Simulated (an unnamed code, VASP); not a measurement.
## Si2HF in VASP and in the unnamed code

Contents of INCAR:

```
SYSTEM = Si2HF
PREC     = Accurate       ! precision mode
ENCUT    = 520            ! plane-wave cutoff, eV
EDIFF    = 1E-6           ! SCF threshold, eV
ISMEAR   = -1             ! smearing method
SIGMA    = 0.05           ! smearing width, eV
LREAL    = .False.        ! projectors in reciprocal space
LASPH    = .True.         ! aspherical terms in the spheres
NELM     = 120            ! most SCF steps
ALGO     = Normal         ! electronic algorithm
ISIF     = 2              ! what is computed and relaxed
LWAVE    = .False.        ! write WAVECAR
LCHARG   = .False.        ! write CHGCAR
LDIPOL   = .True.       
IDIPOL   = 3            
DIPOL    = 0.5 0.5 0.321
GGA      = PS             ! functional
NBANDS   = 16             ! bands
GGA_COMPAT= .False.      
NELMDL   = -8
```

Contents of KPOINTS:

```
regular mesh
0
Gamma
  6 6 1
  0 0 0
```

Contents of POSCAR:

```
Si2HF
1.0
    3.8933036668      0.0000000000      0.0000000000
   -1.9466518334      3.3716998801      0.0000000000
    0.0000000000      0.0000000000     31.0516000000
Si H F
2 1 1
Direct
    0.3333333333      0.6666666667      0.3335710816
    0.6666666667      0.3333333333      0.3106869026
    0.3333333333      0.6666666667      0.3816887294
    0.6666666667      0.3333333333      0.2590176683
```

Input for the unnamed code:

```yaml
crystal:
  lattice:
    - [3.8933036668, 0.0, 0.0]
    - [-1.9466518334, 3.3716998801, 0.0]
    - [0.0, 0.0, 31.0516]
  atoms:
    - { symbol: Si, position: [0.3333333333, 0.6666666667, 0.3335710816] }
    - { symbol: Si, position: [0.6666666667, 0.3333333333, 0.3106869026] }
    - { symbol: H, position: [0.3333333333, 0.6666666667, 0.3816887294] }
    - { symbol: F, position: [0.6666666667, 0.3333333333, 0.2590176683] }
  periodic: [true, true, false]
kpoints:
  mp_grid: { grid: [6, 6, 1] }
hamiltonian:
  xc: pbesol
scf:
  occupations: { method: fermi_dirac, width: 0.05 }
  n_extra_bands: 5
output:
  forces: true
  stress: true
  eigenvalues: true
```

Alike in both runs: task single point; functional PBEsol; k mesh 6 × 6 × 1; occupations fermi-dirac, width 0.05 eV; no spin polarisation.

|  | VASP | unnamed code |
| --- | --- | --- |
| version | VASP 6.6.1 | unnamed code |
| potentials or method | VASP PAW PBE potentials, release 64 (Si, H, F) | plane waves |
| plane-wave cutoff (eV) | 520 | 420 |
| valence electrons in the cell | 16 | 16 |

|  | VASP | unnamed code | unnamed code less VASP |
| --- | --- | --- | --- |
| rms of the force components (eV/Å) | 0.236 | 0.143 | -0.0937 |

VASP's potentials were made for PBE, not for PBEsol. Atom by atom the forces differ by 0.107 eV/Å (rms over components). The functional is the same, so the differences come from potentials, cutoffs and numerics.

Run times:

|  | VASP | unnamed code |
| --- | --- | --- |
| wall time | not given | 1.6 s |
| run on | 1 core | 4 threads |
| processor | Intel Xeon 8481C | Arm Neoverse V2 |
| launch command | `mpirun -np 1 vasp_std > vasp.out` | `dft run input.yaml --threads 4 --pin off --max-ram 4608MiB --backend cpu --events-out ev --progress --plain --runs-dir out` |

Each time is that of a single run on a shared host, so it is rough. A time includes anything else that the run computed. The unnamed code was a development build.
